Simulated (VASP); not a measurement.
# P3N: relaxation of cell and atoms with PBE

P3N:

```xyz
4
Lattice="4.1024 0.0000 0.0000 0.0000 4.1024 0.0000 0.0000 0.0000 4.1024" Properties=species:S:1:pos:R:3 pbc="T T T"
P     2.0512    0.0000    2.0512
P     0.0000    2.0512    2.0512
P     2.0512    2.0512    0.0000
N     0.0000    0.0000    0.0000
```

The cell was generated, and may not be a known phase.

| Quantity | Value |
| --- | --- |
| Program | VASP 6.6.1 |
| Task | relaxation of cell and atoms |
| Functional | PBE |
| Potentials or basis | VASP PAW PBE potentials, release 64 (P, N) |
| Cutoff | 600 eV |
| k mesh | 4 × 4 × 4 |
| Occupations | gaussian, width 0.1 eV |
| Spin | collinear spin, ferromagnetic start |
| Starting moments | [0.0, 0.0, 0.0, 1.0] μB |
| Dipole correction | no |
| Further INCAR settings | ALGO = Normal; EDIFF = 1e-07; IBRION = 2; EDIFFG = -0.04; NSW = 90; ISIF = 3 |

| Property | Result |
| --- | --- |
| Relaxed volume | 12.59 Å³/atom |
| Relaxed cell | a = 3.693 Å, b = 3.693 Å, c = 3.693 Å, α = 90.00°, β = 90.00°, γ = 90.00° |
| Space group after relaxing (to 0.1 Å) | Pm-3m (No. 221) |
| Energy gained by relaxing | 357.8 meV/atom |
| Ionic steps | 3 |
| Pressure after relaxing | -0.1 GPa |
| Band gap on the k mesh | zero (filled and empty bands overlap) |
| Net moment | 0.00 μB per cell |
| Valence electrons inside the program's atomic spheres | P 2.30; N 3.37 |

The path:
| step | energy change (eV) | largest force (eV/Å) | pressure (GPa) | volume (Å³) |
| --- | --- | --- | --- | --- |
| 1 | 0.0000 | 0.0000 | -18.60 | 69.04 |
| 2 | -1.4287 | 0.0000 | -1.25 | 50.89 |
| 3 | -1.4310 | 0.0000 | -0.12 | 50.35 |

Final structure:
```cif
data_structure
_symmetry_space_group_name_H-M 'P 1'
_symmetry_Int_Tables_number 1
_cell_length_a 3.6927
_cell_length_b 3.6927
_cell_length_c 3.6927
_cell_angle_alpha 90.000
_cell_angle_beta 90.000
_cell_angle_gamma 90.000
_cell_volume 50.35
loop_
_atom_site_label
_atom_site_type_symbol
_atom_site_fract_x
_atom_site_fract_y
_atom_site_fract_z
_atom_site_occupancy
P1 P 0.50000 0.00000 0.50000 1
P2 P 0.00000 0.50000 0.50000 1
P3 P 0.50000 0.50000 0.00000 1
N1 N 0.00000 0.00000 0.00000 1
```

Levels at points of the mesh, in eV from the Fermi level:
Spin up:
```tsv
k point	band 6	band 7	band 8	band 9	band 10	band 11	band 12	band 13	band 14	band 15
(0.00, 0.00, 0.00)	-6.49	-6.49	-0.28	-0.28	-0.28	1.79	1.79	1.79	3.53	6.74
(0.50, 0.00, 0.00)	-4.31	-4.04	-4.04	-2.71	-1.42	1.50	1.67	1.67	2.24	4.01
(0.50, 0.50, 0.00)	-2.43	-2.35	-2.15	-2.15	-2.14	-1.36	-1.36	2.86	2.86	5.38
(0.50, 0.50, 0.50)	-7.54	-7.54	-7.54	1.96	1.96	1.96	6.09	6.09	6.67	6.67
```
Spin down:
```csv
k point,band 7,band 8,band 9,band 10,band 11,band 12,band 13,band 14
"(0.00, 0.00, 0.00)",-6.49,-0.28,-0.28,-0.28,1.79,1.79,1.79,3.53
"(0.50, 0.00, 0.00)",-4.04,-4.04,-2.71,-1.42,1.50,1.67,1.67,2.24
"(0.50, 0.50, 0.00)",-2.35,-2.15,-2.15,-2.14,-1.36,-1.36,2.86,2.86
"(0.50, 0.50, 0.50)",-7.54,-7.54,1.96,1.96,1.96,6.09,6.09,6.67
```

Run time: 81 s on 1 thread of Intel(R) Xeon(R) Processor (Emerald Rapids), on a shared host, peak memory 0.23 GiB.

Caveat: the k points lie up to 0.43 Å⁻¹ apart in the final cell, too coarse for converged energies and pressures of a metal; the volume moved by over 15 % at a fixed basis, so the end points are rough.
